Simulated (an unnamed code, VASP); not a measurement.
## Two plane-wave programs on Si2W

```
Si W
1.0
     4.55143    0.00000    0.00000
    -2.27572    3.94166    0.00000
     0.00000    0.00000    6.56738
Si W
6 3
Direct
  0.83612 0.67225 0.50000
  0.16388 0.83612 0.83333
  0.67225 0.83612 0.16667
  0.16388 0.32775 0.50000
  0.83612 0.16388 0.83333
  0.32775 0.16388 0.16667
  0.00000 0.50000 0.16667
  0.50000 0.50000 0.83333
  0.50000 0.00000 0.50000
```

Alike in both runs: functional LDA; k mesh 9 × 9 × 6; occupations gaussian, width 0.01 eV; no spin polarisation.

The unnamed code relaxed the structure, and its values are those at the end. VASP's run is a single point on that final structure, the one shown.

```csv
,VASP,unnamed code
version,VASP 6.6.1,unnamed code
potentials or method,"VASP PAW LDA potentials, release 64 (Si, W_sv)","scalar-relativistic, plane waves, PAW"
plane-wave cutoff (eV),520,420
valence electrons in the cell,66,66
```

|  | VASP | unnamed code | unnamed code less VASP |
| --- | --- | --- | --- |
| gap on the k mesh at the Fermi level (eV) | 0.12 | 0.12 | +0.004 |
| least direct gap on the mesh (eV) | 0.69 | 0.68 | 0.000 |
| pressure (GPa) | 0.7 | 0.0 | -0.72 |
| rms of the force components (eV/Å) | 0.003 | 0.000 | -0.0034 |

The unnamed code warns that its potentials were made for another functional, while VASP's fit it. LDA's correlation is that of Perdew and Zunger in VASP and of Perdew and Wang (1992) in the unnamed code.

Spin-orbit coupling is off throughout.

Cost of the runs:

|  | unnamed code | VASP |
| --- | --- | --- |
| wall time | 22 s | not given |
| run on | 4 threads | 1 core |
| processor | Intel Xeon Platinum 8259CL (Skylake/Cascade Lake) | Intel Xeon Platinum 8488C (Sapphire Rapids) |
| launch command | `dft run input.yaml --threads 4 --pin off --max-ram 10240MiB --backend cpu --events-out ev --progress --plain --runs-dir out` | `mpirun -np 1 vasp_std > vasp.out` |

Each time is that of a single run on a shared host, so it is rough. The unnamed code's time covers its whole relaxation, of 3 steps. The unnamed code was a development build. These times show the scale of the cost.
